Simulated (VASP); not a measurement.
Input of a VASP 6.6.1 run:

The input INCAR:

```
  PREC = Accurate
  ENCUT = 520
  EDIFF = 1E-6
  ISMEAR = 0
  SIGMA = 0.01
  LREAL = False
  LASPH = True
  NELM = 100
  ALGO = Normal
  ISIF = 2
  LWAVE = False
  LCHARG = False
  GGA = PE
  NBANDS = 31
```

File KPOINTS:

```
regular mesh
0
Gamma
  10 10 4
```

The input POSCAR:

```
ScAsS
1.0
    3.6425404978      0.0000000000      0.0060632526
    0.0000000000      3.9631534980      0.0000000000
   -1.6331191698      0.0000000000      8.7493502217
Sc As S
2 2 2
Direct
    0.8969611488      0.5170350106      0.7855564329
    0.1030388512      0.5170350106      0.2144435671
    0.3357423346      0.0223298725      0.7051538300
    0.6642576654      0.0223298725      0.2948461700
    0.0000000000      0.3202095474      0.5000000000
    0.5000000000      0.6005881841      0.0000000000
```

Potentials or basis: VASP PAW PBE potentials, release 64 (Sc_sv, As, S).

Launch:

```sh
$ cat potpaw_PBE.64/Sc_sv/POTCAR potpaw_PBE.64/As/POTCAR potpaw_PBE.64/S/POTCAR > POTCAR
$ mpirun -np 1 vasp_std > vasp.out
```

(1) Predict the pressure.

(2) Estimate the band gap on the k mesh.

(3) Predict the largest force.

Answers

(1) 0.2 GPa.

(2) 0.03 eV.

(3) 0.022 eV/Å.

Caveat: semilocal functionals underestimate gaps, and a narrow one can read as zero.

Cost: the PBE single point behind this (6 atoms in its input) took 14 min on one MPI rank of Intel Xeon Platinum 8259CL (Skylake/Cascade Lake). The host was shared with other jobs.
